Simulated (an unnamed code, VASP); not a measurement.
This is a calculation of Pt for VASP 6.6.1.

File POSCAR:

```
Pt
1.0
    0.0000000000      1.9609000000      1.9609000000
    1.9609000000      0.0000000000      1.9609000000
    1.9609000000      1.9609000000      0.0000000000
Pt
1
Direct
    0.0000000000      0.0000000000      0.0000000000
```

File INCAR.step1:

```
PREC     = Accurate       # precision mode
ENCUT    = 520            # plane-wave cutoff, eV
EDIFF    = 1E-5           # SCF threshold, eV
ISMEAR   = -1             # smearing method
SIGMA    = 0.05           # smearing width, eV
LREAL    = False          # projectors in reciprocal space
LASPH    = True           # aspherical terms in the spheres
NELM     = 60             # most SCF steps
ALGO     = Normal         # electronic algorithm
ISIF     = 2              # what is computed and relaxed
LWAVE    = True           # write WAVECAR
LCHARG   = False          # write CHGCAR
GGA      = PE             # functional
NBANDS   = 11             # bands
```

The input INCAR.step2:

```
PREC     = Accurate       # precision mode
ENCUT    = 520            # plane-wave cutoff, eV
EDIFF    = 1E-6           # SCF threshold, eV
ISMEAR   = -1             # smearing method
SIGMA    = 0.05           # smearing width, eV
LREAL    = False          # projectors in reciprocal space
LASPH    = True           # aspherical terms in the spheres
NELM     = 60             # most SCF steps
ALGO     = Normal         # electronic algorithm
ISIF     = 2              # what is computed and relaxed
LWAVE    = False          # write WAVECAR
LCHARG   = False          # write CHGCAR
METAGGA  = R2SCAN         # meta-GGA
LHFCALC  = True           # exact exchange
AEXX     = 0.1            # exact-exchange fraction
LMIXTAU  = True         
PRECFOCK = Normal       
ISTART   = 1            
NBANDS   = 11             # bands
```

Contents of KPOINTS:

```
regular mesh
0
Gamma
  6 6 6
```

Potentials or basis: VASP PAW PBE potentials, release 64 (Pt).

The run is started by

```bash
$ cat potpaw_PBE.64/Pt/POTCAR > POTCAR
$ cp INCAR.step1 INCAR
$ mpirun -np 1 vasp_std > vasp.out
$ cp INCAR.step2 INCAR
$ mpirun -np 1 vasp_std > vasp.out
```

Set up the same calculation for the unnamed code. Potentials there: unnamed-code PAW.

As run (the cutoff follows the program's own potentials):

input.yaml

```yaml
crystal:
  lattice:
    - [0.0, 1.9609, 1.9609]
    - [1.9609, 0.0, 1.9609]
    - [1.9609, 1.9609, 0.0]
  atoms:
    - { symbol: Pt, position: [0.0, 0.0, 0.0] }
hamiltonian:
  xc: r2scanh
  pseudopotentials: { kind: paw }
kpoints:
  mp_grid: { grid: [6, 6, 6] }
scf:
  occupations: { method: fermi_dirac, width: 0.05 }
output:
  forces: true
  stress: true
  eigenvalues: true
```

Potentials or basis: unnamed-code PAW.

The run is started by

```sh
$ dft run input.yaml --threads 2 --pin off --max-ram 5632MiB --backend cpu --events-out ev --progress --plain --runs-dir out
```

Both were run:

|  | VASP | unnamed code | unnamed code less VASP |
| --- | --- | --- | --- |
| gap on the k mesh at the Fermi level (eV) | none | none | - |
| pressure (GPa) | -1.1 | -1.9 | -0.75 |

VASP's potentials were made for PBE, not for r2SCANh. A gap of «none» marks a metal or a gap that the smearing closes. VASP's potentials hold 10 valence electrons a cell and the unnamed code's 18, so a difference there can come from the potentials and not from the codes.

The k mesh is coarse, so the values compare programs but aren't converged. Neither program's run includes spin-orbit coupling.

Cost of the runs:

|  | VASP | unnamed code |
| --- | --- | --- |
| wall time | not given | 17 s |
| run on | 1 core | 2 threads |
| processor | AMD EPYC 7R43 (Zen 3) | Arm Neoverse V1 |
| launch command | `mpirun -np 1 vasp_std > vasp.out` | `dft run input.yaml --threads 2 --pin off --max-ram 5632MiB --backend cpu --events-out ev --progress --plain --runs-dir out` |

Each time is that of a single run on a host shared with other jobs, which can slow it. A run may also have computed things that aren't shown. The unnamed code was a development build. These times show the scale of the cost.
